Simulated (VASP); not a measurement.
Write the native input for VASP 6.6.1 that does the following.

```
Task                   : equation of state
Functional             : PBE
Potentials or basis    : VASP PAW PBE potentials, release 64 (Te_GW, Mg_sv_GW)
Cutoff                 : 690 eV
k mesh                 : 6 × 6 × 3
Occupations            : gaussian, width 0.03 eV
Spin                   : no spin polarisation
Tolerance level        : tight
Purpose                : choice of potentials
Eos scales             : [0.91, 0.94, 0.97, 1.0, 1.03, 1.06, 1.09]
Further INCAR settings : ALGO = Normal; EDIFF = 1e-07; NSW = 0
```

The structure of MgTe lies in POSCAR.step2:

```
MgTe
1.0
    4.4277292114      0.0000000000      0.0000000000
   -2.2138646057      3.8345259781      0.0000000000
    0.0000000000      0.0000000000      7.1803661769
Te Mg
2 2
Direct
    0.6666666667      0.3333333333      0.8850000000
    0.3333333333      0.6666666667      0.3850000000
    0.6666666667      0.3333333333      0.5000000000
    0.3333333333      0.6666666667      0.0000000000
```

The structure of MgTe lies in POSCAR.step3:

```
MgTe
1.0
    4.4743403126      0.0000000000      0.0000000000
   -2.2371701563      3.8748923759      0.0000000000
    0.0000000000      0.0000000000      7.2559545335
Te Mg
2 2
Direct
    0.6666666667      0.3333333333      0.8850000000
    0.3333333333      0.6666666667      0.3850000000
    0.6666666667      0.3333333333      0.5000000000
    0.3333333333      0.6666666667      0.0000000000
```

The structure of MgTe lies in POSCAR.step4:

```
MgTe
1.0
    4.5200000000      0.0000000000      0.0000000000
   -2.2600000000      3.9144348251      0.0000000000
    0.0000000000      0.0000000000      7.3300000000
Te Mg
2 2
Direct
    0.6666666667      0.3333333333      0.8850000000
    0.3333333333      0.6666666667      0.3850000000
    0.6666666667      0.3333333333      0.5000000000
    0.3333333333      0.6666666667      0.0000000000
```

The structure of MgTe lies in POSCAR.step5:

```
MgTe
1.0
    4.5647553859      0.0000000000      0.0000000000
   -2.2823776930      3.9531941263      0.0000000000
    0.0000000000      0.0000000000      7.4025789776
Te Mg
2 2
Direct
    0.6666666667      0.3333333333      0.8850000000
    0.3333333333      0.6666666667      0.3850000000
    0.6666666667      0.3333333333      0.5000000000
    0.3333333333      0.6666666667      0.0000000000
```

The structure of MgTe lies in POSCAR.step6:

```
MgTe
1.0
    4.6086499573      0.0000000000      0.0000000000
   -2.3043249787      3.9912079402      0.0000000000
    0.0000000000      0.0000000000      7.4737619884
Te Mg
2 2
Direct
    0.6666666667      0.3333333333      0.8850000000
    0.3333333333      0.6666666667      0.3850000000
    0.6666666667      0.3333333333      0.5000000000
    0.3333333333      0.6666666667      0.0000000000
```

The structure of MgTe lies in POSCAR.step7:

```
MgTe
1.0
    4.6517239489      0.0000000000      0.0000000000
   -2.3258619745      4.0285111111      0.0000000000
    0.0000000000      0.0000000000      7.5436142800
Te Mg
2 2
Direct
    0.6666666667      0.3333333333      0.8850000000
    0.3333333333      0.6666666667      0.3850000000
    0.6666666667      0.3333333333      0.5000000000
    0.3333333333      0.6666666667      0.0000000000
```

One way to write it, as run:

POSCAR.step1

```
MgTe
1.0
    4.3801155297      0.0000000000      0.0000000000
   -2.1900577649      3.7932913202      0.0000000000
    0.0000000000      0.0000000000      7.1031519542
Te Mg
2 2
Direct
    0.6666666667      0.3333333333      0.8850000000
    0.3333333333      0.6666666667      0.3850000000
    0.6666666667      0.3333333333      0.5000000000
    0.3333333333      0.6666666667      0.0000000000
```

INCAR

```
  GGA = PE
  ISMEAR = 0
  SIGMA = 0.03
  LWAVE = F
  LCHARG = F
  ISIF = 2
  NSW = 0
  ENCUT = 690
  PREC = Accurate
  LASPH = T
  LREAL = F
  ALGO = Normal
  EDIFF = 1E-7
  NELM = 120
  GGA_COMPAT = F
  EFERMI = MIDGAP
```

KPOINTS

```
k-points
0
Gamma
  6 6 3
```

Potentials or basis: VASP PAW PBE potentials, release 64 (Te_GW, Mg_sv_GW).

The run is started by

```bash
$ cat potpaw_PBE.64/Te_GW/POTCAR potpaw_PBE.64/Mg_sv_GW/POTCAR > POTCAR
$ cp POSCAR.step1 POSCAR
$ mpirun -np 1 vasp_std > vasp.out
$ cp POSCAR.step2 POSCAR
$ mpirun -np 1 vasp_std > vasp.out
$ cp POSCAR.step3 POSCAR
$ mpirun -np 1 vasp_std > vasp.out
$ cp POSCAR.step4 POSCAR
$ mpirun -np 1 vasp_std > vasp.out
$ cp POSCAR.step5 POSCAR
$ mpirun -np 1 vasp_std > vasp.out
$ cp POSCAR.step6 POSCAR
$ mpirun -np 1 vasp_std > vasp.out
$ cp POSCAR.step7 POSCAR
$ mpirun -np 1 vasp_std > vasp.out
```

Results of the run:

```yaml
Equilibrium_volume: 34.56 Å³/atom
Bulk_modulus_at_fixed_shape_and_positions: 34 GPa
Pressure_derivative_of_the_bulk_modulus: 4.1
```

Caveat: the cell was scaled at fixed shape and fractional positions, which overstates the stiffness of a crystal with free parameters, most of all of layers and chains; spin-orbit coupling is left out, which moves the levels of the heavy elements.

Wall time 7.5 min on 1 thread of Intel(R) Xeon(R) Platinum 8175M CPU @ 2.50GHz (Skylake/Cascade Lake), with other jobs on the host, peak memory 0.35 GiB.
